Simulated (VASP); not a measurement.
A run of VASP 6.6.1 is set up as follows.

File INCAR:

```
  PREC = Accurate
  ENCUT = 520
  EDIFF = 1E-6
  ISMEAR = 0
  SIGMA = 0.1
  LREAL = F
  LASPH = T
  NELM = 150
  ALGO = Normal
  ISIF = 2
  LWAVE = F
  LCHARG = F
  ISPIN = 2
  MAGMOM = 1 1 1 0
  LORBIT = 11
  LMAXMIX = 4
  GGA = PE
  NBANDS = 32
```

The input KPOINTS:

```
Automatic mesh
0
Gamma
  4 4 4
```

Contents of POSCAR:

```
Zr3Si
1.0
    4.3056432523      0.0000000000      0.0000000000
    0.0000000000      4.3056432523      0.0000000000
    0.0000000000      0.0000000000      4.3056432523
Zr Si
3 1
Direct
    0.5000000000      0.0000000000      0.5000000000
    0.5000000000      0.5000000000      0.0000000000
    0.0000000000      0.5000000000      0.5000000000
    0.0000000000      0.0000000000      0.0000000000
```

Potentials or basis: VASP PAW PBE potentials, release 64 (Zr_sv, Si).

Launch:

```console
$ cat potpaw_PBE.64/Zr_sv/POTCAR potpaw_PBE.64/Si/POTCAR > POTCAR
$ mpirun -np 1 vasp_std > vasp.out
```

Q: Estimate the band gap on the k mesh.

A: Zero (filled and empty bands overlap).

Q: Estimate the net moment.

A: 0.00 μB per cell.

Caveat: the k points lie up to 0.36 Å⁻¹ apart.

The PBE single point behind this (4 atoms in its input) needed 18 s on one MPI rank of Intel Xeon 6975P-C (Granite Rapids). The host was shared with other jobs, which can slow a run.
